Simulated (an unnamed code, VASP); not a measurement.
One calculation of K, two programs

Contents of POSCAR:

```
K
1.0
    4.0949175155      0.0000000000      0.0000000000
    0.0000000000      4.0949175155      0.0000000000
    0.0000000000      0.0000000000      4.3104394900
K
1
Direct
    0.0000000000      0.0000000000      0.0000000000
```

The input INCAR.step1:

```
PREC = Accurate
ENCUT = 520
ISMEAR = 0
SIGMA = 0.15
LREAL = F
LASPH = T
NELM = 80
NBANDS = 10
GGA = PE
ALGO = Normal
EDIFF = 1E-4
LWAVE = T
LCHARG = F
```

Contents of INCAR.step2:

```
PREC = Accurate
ENCUT = 520
EDIFF = 1E-6
ISMEAR = 0
SIGMA = 0.15
LREAL = F
LASPH = T
NELM = 80
ALGO = Normal
ISIF = 2
LWAVE = F
LCHARG = F
METAGGA = R2SCAN
LMIXTAU = T
NBANDS = 10
ISTART = 1
```

File KPOINTS:

```
Automatic mesh
0
Gamma
  12 12 12
```

Input for the unnamed code:

```yaml
crystal:
  lattice:
    - [4.0949175155, 0.0, 0.0]
    - [0.0, 4.0949175155, 0.0]
    - [0.0, 0.0, 4.31043949]
  atoms:
    - { symbol: K, position: [0.0, 0.0, 0.0] }
basis:
  ecutwfc: 500
kpoints:
  mp_grid: { grid: [12, 12, 12] }
hamiltonian:
  xc: r2scan
scf:
  occupations: { method: gaussian, width: 0.15 }
output:
  forces: true
  stress: true
  eigenvalues: true
```

Change from the starting cell: strain -0.050 along x and y, +0.000 along z, atoms carried along.

Alike in both runs: task single point; functional r2SCAN; k mesh 12 × 12 × 12; occupations gaussian, width 0.15 eV; no spin polarisation.

```csv
,VASP,unnamed code
version,VASP 6.6.1,unnamed code
potentials or method,"VASP PAW PBE potentials, release 64 (K_sv)","scalar-relativistic, plane waves, PAW"
plane-wave cutoff (eV),520,500
valence electrons in the cell,9,9
```

|  | VASP | unnamed code | unnamed code less VASP |
| --- | --- | --- | --- |
| gap on the k mesh at the Fermi level (eV) | none | none | - |
| pressure (GPa) | 0.3 | 0.3 | +0.02 |
| traceless stress, the component that is largest in VASP (GPa) | -0.42 | -0.42 | +0.002 |

VASP's potentials were made for PBE, not for r2SCAN. A gap of «none» marks a metal or a gap that the smearing closes.
